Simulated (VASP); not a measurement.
Here is a VASP 6.6.1 calculation.

File INCAR:

```
PREC     = Accurate       # precision mode
ENCUT    = 600            # plane-wave cutoff, eV
EDIFF    = 1E-6           # SCF threshold, eV
ISMEAR   = -1             # smearing method
SIGMA    = 0.15           # smearing width, eV
LREAL    = F              # projectors in reciprocal space
LASPH    = T              # aspherical terms in the spheres
NELM     = 120            # most SCF steps
ALGO     = Normal         # electronic algorithm
ISIF     = 2              # what is computed and relaxed
LWAVE    = F              # write WAVECAR
LCHARG   = F              # write CHGCAR
GGA      = PS             # functional
NBANDS   = 12             # bands
GGA_COMPAT= F
```

File KPOINTS:

```
regular mesh
0
Gamma
  14 14 14
```

The input POSCAR:

```
Cu
1.0
   -1.4520552287      1.4520552287      1.3478298224
    1.4520552287     -1.4520552287      1.3478298224
    1.4520552287      1.4520552287     -1.3478298224
Cu
1
Direct
    0.0000000000      0.0000000000      0.0000000000
```

Potentials or basis: VASP PAW PBE potentials, release 64 (Cu).

The run is started by

```bash
$ cat potpaw_PBE.64/Cu/POTCAR > POTCAR
$ mpirun -np 1 vasp_std > vasp.out
```

Task: What does it give for the pressure?

Result: 0.9 GPa.

Task: Estimate the band gap on the k mesh.

Result: Zero (an odd number of electrons rules out a gap without spin polarisation).

Caveat: the PAW data sets were made with another functional, which shifts forces and pressure a little.

Run time: the PBEsol single point behind this took 29 s on one MPI rank of Intel Xeon 8481C. The host was shared, so the time is rough.
